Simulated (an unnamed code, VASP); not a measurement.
**Al9O in VASP and in the unnamed code**

```xyz
10
Lattice="2.8535 0.0000 0.0000 -1.4268 2.4712 0.0000 0.0000 0.0000 35.7606" Properties=species:S:1:pos:R:3 pbc="T T T"
Al    0.0000    1.6475    4.0000
Al    0.0000    0.0000    6.3454
Al    1.4268    0.8237    8.6907
Al    0.0000    0.0000   11.0361
Al    0.0000    1.6475   13.3611
Al    0.0000    0.0000   15.6851
Al    1.4268    0.8237   18.0496
Al    0.0000    0.0000   20.3881
Al    0.0000    1.6475   22.7606
O     2.8535    0.0000   23.6106
```

Alike in both runs: task single point; functional PBE; k mesh 9 × 9 × 1; occupations gaussian, width 0.1 eV; collinear spin.

|  | VASP | unnamed code |
| --- | --- | --- |
| version | VASP 6.6.1 | unnamed code |
| potentials or method | VASP PAW PBE potentials, release 64 (Al, O) | scalar-relativistic, plane waves, PAW |
| plane-wave cutoff (eV) | 520 | 420 |
| valence electrons in the cell | 33 | 33 |

```csv
,VASP,unnamed code,unnamed code less VASP
gap on the k mesh at the Fermi level (eV),none,none,-
rms of the force components (eV/Å),0.450,0.449,-0.0010
net moment per atom (μB),0.00,0.00,0.000
```

Atom by atom the forces differ by 0.001 eV/Å (rms over components). A gap of «none» marks a metal or a gap that the smearing closes. With one functional, cell and mesh, what is left measures potentials, basis and numerics. The unnamed code's warnings: seeded moment not kept.

Cost of the runs:

- unnamed code: 62 s of wall time on 1 thread of an Arm Neoverse N1, started by `dft run input.yaml --threads 1 --pin off --max-ram 3072MiB --backend cpu --events-out ev --progress --plain --runs-dir out`.

Each run was timed once on a host shared with other jobs, which can slow it. A run may also have computed things that aren't shown. The unnamed code was a development build. These times show the scale of the cost.
